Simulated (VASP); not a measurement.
Wanted: the native input for a VASP 6.6.1 run.

```yaml
Task: single point
Functional: PBEsol
Potentials_or_basis: VASP PAW PBE potentials, release 64 (Hf_pv, N)
Cutoff: 520 eV
k_mesh: 12 × 12 × 1
Occupations: gaussian, width 0.1 eV
Spin: no spin polarisation
Dipole_correction: yes
Further_INCAR_settings: ALGO = Normal; EDIFF = 1e-06; NBANDS = 62; NELMDL = -8
```

The structure of Hf2N lies in POSCAR:

```
Hf2N
1.0
    3.1933492915      0.0000000000      0.0000000000
   -1.5966746458      2.7655216096      0.0000000000
    0.0000000000      0.0000000000     32.9303964905
Hf N
8 4
Direct
    0.6666666667      0.3333333333      0.2295863856
    0.0000000000      0.0000000000      0.3032485241
    0.6666666667      0.3333333333      0.3833740862
    0.3333333333      0.6666666667      0.4616065735
    0.6666666667      0.3333333333      0.5383934242
    0.3333333333      0.6666666667      0.6166259128
    0.0000000000      0.0000000000      0.6967514770
    0.3333333333      0.6666666667      0.7704136155
    0.3333333333      0.6666666667      0.3440344902
    0.0000000000      0.0000000000      0.4218919443
    0.0000000000      0.0000000000      0.5781080530
    0.6666666667      0.3333333333      0.6559655136
```

One way to write it, as run:

INCAR

```
PREC = Accurate ; ENCUT = 520
EDIFF = 1E-6 ; ISMEAR = 0
SIGMA = 0.1 ; LREAL = F
LASPH = T ; NELM = 120
ALGO = Normal ; ISIF = 2
LWAVE = F ; LCHARG = F
LDIPOL = T ; IDIPOL = 3
DIPOL = 0.5 0.5 0.500 ; GGA = PS
NBANDS = 62 ; GGA_COMPAT = F
NELMDL = -8
```

KPOINTS

```
Automatic mesh
0
Gamma
  12 12 1
```

Potentials or basis: VASP PAW PBE potentials, release 64 (Hf_pv, N).

The run is started by

```console
$ cat potpaw_PBE.64/Hf_pv/POTCAR potpaw_PBE.64/N/POTCAR > POTCAR
$ mpirun -np 1 vasp_std > vasp.out
```

Results of the run:

```
Largest force          : 0.079 eV/Å
Band gap on the k mesh : zero (bands 50 and 51 overlap by 0.88 eV)
```

Caveat: the PAW data sets were made with another functional, which shifts forces and pressure a little; spin-orbit coupling is left out, which moves the levels of the heavy elements.

Run time: 52 min on 1 thread of Oxide Virtual Turin-like Processor, with other jobs on the host, peak memory 0.5 GiB.
